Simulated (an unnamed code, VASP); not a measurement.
Two plane-wave programs on KF

INCAR

```
ALGO     = Normal         # electronic algorithm
EDIFF    = 1E-7           # SCF threshold, eV
EDIFFG   = -0.01          # ionic threshold
ENCUT    = 520            # plane-wave cutoff, eV
GGA      = PE             # functional
IBRION   = 2              # ionic algorithm
ISIF     = 2              # what is computed and relaxed
ISMEAR   = 0              # smearing method
ISPIN    = 2              # spin polarisation
IVDW     = 13             # dispersion correction
KPAR     = 2            
LASPH    = True           # aspherical terms in the spheres
LCHARG   = False          # write CHGCAR
LORBIT   = 11             # projections on sites
LREAL    = False          # projectors in reciprocal space
LWAVE    = False          # write WAVECAR
MAGMOM   = 0.5 0          # initial moments
NELM     = 150            # most SCF steps
NSW      = 60             # ionic steps
PREC     = Accurate       # precision mode
SIGMA    = 0.02           # smearing width, eV
```

The input KPOINTS:

```
k-points
0
Gamma
  6 6 6
```

The input POSCAR:

```
KF
1.0
    3.2589550000      0.0000000000      0.0000000000
    0.0000000000      3.2589550000      0.0000000000
    0.0000000000      0.0000000000      3.2589550000
K F
1 1
Direct
    0.0025900000      0.0031870000      0.0036400000
    0.4981320000      0.5054250000      0.4965290000
```

input.yaml

```yaml
crystal:
  lattice:
    - [3.258955, 0.0, 0.0]
    - [0.0, 3.258955, 0.0]
    - [0.0, 0.0, 3.258955]
  atoms:
    - { symbol: K, position: [0.00259, 0.003187, 0.00364], spin: 0.5 }
    - { symbol: F, position: [0.498132, 0.505425, 0.496529] }
hamiltonian:
  xc: pbe
  pseudopotentials: { kind: paw }
  dispersion: d4
magnetization:
  spin_polarized: true
kpoints:
  mp_grid: { grid: [6, 6, 6] }
scf:
  occupations: { method: gaussian, width: 0.02 }
output:
  forces: true
  stress: true
  write_density: true
  write_potential: true
  elf: true
  volumetric_format: npy
relax:
  f_tol: 0.01
  max_steps: 40
```

Change from the starting cell: atoms moved at random, drawn with an rms of 0.02 Å.

Alike in both runs: task relaxation of the atoms; functional PBE; dispersion D4; k mesh 6 × 6 × 6; occupations gaussian, width 0.02 eV; collinear spin.

```csv
,VASP,unnamed code
version,VASP 6.6.1,unnamed code
potentials or method,"VASP PAW PBE potentials, release 64 (K_sv, F)",unnamed-code PAW
plane-wave cutoff (eV),520,420
valence electrons in the cell,16,16
```

The unnamed code gave:

- gap on the k mesh at the Fermi level, each at its own relaxed structure (eV): 6.27
- net moment per atom (μB): 0.00

Task: Which values does VASP return?

Result: gap on the k mesh at the Fermi level, each at its own relaxed structure (eV): 6.26; net moment per atom (μB): 0.00.

How long it took:

- unnamed code: 18 s of wall time on 1 thread of an Intel Xeon at 2.6 GHz (Ice Lake), started by `dft run input.yaml --threads 1 --pin off --max-ram 2560MiB --backend cpu --events-out ev --progress --plain --runs-dir out`.

Each run was timed once on a shared host, so it is rough. The unnamed code's time covers its whole relaxation, of 2 steps. The unnamed code was a development build.
